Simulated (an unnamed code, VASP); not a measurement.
# Pt8CO: VASP beside the unnamed code

```xyz
20
Lattice="5.5437 0.0000 0.0000 0.0000 5.5437 0.0000 0.0000 0.0000 22.3800" Properties=species:S:1:pos:R:3 pbc="T T T"
Pt    1.3859    1.3859    2.5000
Pt    4.1578    1.3859    2.5000
Pt    1.3859    4.1578    2.5000
Pt    4.1578    4.1578    2.5000
Pt    0.0000    0.0000    4.4600
Pt    2.7719    0.0000    4.4600
Pt    0.0000    2.7719    4.4600
Pt    2.7719    2.7719    4.4600
Pt    1.3863    1.3857    6.4383
Pt    4.1581    1.3861    6.4379
Pt    1.3864    4.1580    6.4377
Pt    4.1582    4.1573    6.4374
Pt    0.0025    0.0014    8.5944
Pt    2.7735   -0.0004    8.3213
Pt    0.0009    2.7722    8.3213
Pt    2.7727    2.7708    8.5949
C    -0.0063   -0.0118   10.4254
C     2.7749    2.7789   10.4260
O    -0.0110   -0.0214   11.5782
O     2.7774    2.7846   11.5788
```

Alike in both runs: task single point; functional PBE; dispersion D3(BJ); k mesh 2 × 2 × 1; occupations methfessel-paxton of order 1, width 0.1 eV; no spin polarisation.

```csv
,VASP,unnamed code
version,VASP 6.6.1,unnamed code
potentials or method,"VASP PAW PBE potentials, release 64 (Pt_sv_GW, C, O)","scalar-relativistic, plane waves, PAW"
plane-wave cutoff (eV),520,420
valence electrons in the cell,308,308
```

The unnamed code gave:

| Item | Value |
| --- | --- |
| rms of the force components (eV/Å) | 0.191 |

Question: Which values does VASP return?

Answer: rms of the force components (eV/Å): 0.255.

One of these differences is far larger than is usual between the two programs; its cause wasn't traced.

The k mesh is coarse, so the values compare programs but aren't converged. Spin-orbit coupling is off throughout.

Time and hardware:

- unnamed code: 4.5 s of wall time on 1 NVIDIA H100 GPU, with 2 threads of an AMD EPYC 7R13 (Zen 3).

Each run was timed once on a host shared with other jobs, which can slow it. A run may also have computed things that aren't shown. The unnamed code was a development build.
